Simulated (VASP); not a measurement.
Si: single point with LDA

The system is Si.

```xyz
8
Lattice="4.5521 -2.4347 0.0000 4.5521 2.4347 0.0000 0.0000 0.0000 5.3276" Properties=species:S:1:pos:R:3 pbc="T T T"
Si    4.6647   -0.0542    4.1354
Si    4.6513    0.0375    1.3473
Si    4.6586   -2.5658    1.4437
Si    4.3875    2.3764    3.8719
Si    6.4379   -0.1036    2.6475
Si    2.1833    0.2389    0.0279
Si    2.4383    0.0001    2.6714
Si    6.9955    0.0705   -0.1621
```

This cell differs from its parent crystal: atoms moved at random.

```json
{
 "Program": "VASP 6.6.1",
 "Task": "single point",
 "Functional": "LDA",
 "Potentials or basis": "VASP PAW LDA potentials, release 64 (Si)",
 "Cutoff": "500 eV",
 "k mesh": "8 × 8 × 6",
 "Occupations": "gaussian, width 0.15 eV",
 "Spin": "no spin polarisation",
 "Dipole correction": "no",
 "Further INCAR settings": "ALGO = Normal; EDIFF = 1e-06; NBANDS = 26"
}
```

The pressure is 3.7 GPa. The largest force is 2.700 eV/Å and the band gap on the k mesh is zero (bands 16 and 17 overlap by 2.78 eV).

Forces in eV/Å, atoms in the order of the input:
```
Si  -0.969  0.100  0.776
Si  -1.973 -1.132 -1.455
Si  -0.182  1.503 -0.189
Si   0.811  0.187 -0.170
Si   2.528  0.480  0.278
Si  -0.390 -1.756 -0.057
Si   0.220 -0.485 -0.042
Si  -0.045  1.103  0.859
```

Stress tensor (GPa, compression positive):
```
 4.96 -0.57  0.23
-0.57  4.54 -0.29
 0.23 -0.29  1.66
```

Levels at points of the mesh, in eV from the Fermi level:
| k point | band 14 | band 15 | band 16 | band 17 | band 18 | band 19 |
| --- | --- | --- | --- | --- | --- | --- |
| (0.00, 0.00, 0.00) | -2.13 | -1.95 | -1.89 | -1.73 | -1.55 | -1.50 |
| (0.50, 0.00, 0.00) | -1.90 | -0.63 | -0.11 | 1.56 | 1.88 | 2.61 |
| (0.00, 0.50, 0.00) | -2.00 | -0.61 | -0.40 | 1.81 | 2.07 | 2.24 |
| (0.50, 0.50, 0.00) | -1.94 | -1.66 | 0.53 | 0.70 | 1.27 | 2.17 |
| (0.00, 0.00, 0.50) | -3.83 | -2.84 | -2.64 | 2.57 | 2.58 | 2.78 |
| (0.50, 0.00, 0.50) | -0.72 | -0.24 | -0.17 | 0.13 | 0.35 | 0.48 |
| (0.00, 0.50, 0.50) | -0.62 | -0.30 | -0.06 | 0.13 | 0.42 | 0.52 |
| (0.50, 0.50, 0.50) | -1.20 | -1.04 | -0.82 | -0.58 | -0.19 | 1.73 |

It took 14 min on 1 thread of Oxide Virtual Turin-like Processor (shared host), peak memory 0.42 GiB.

Caveat: the cell differs from its parent crystal (atoms moved at random); the cell stands under pressure; forces of over 1 eV/Å act on the atoms, so gaps and moduli don't describe the material at rest.
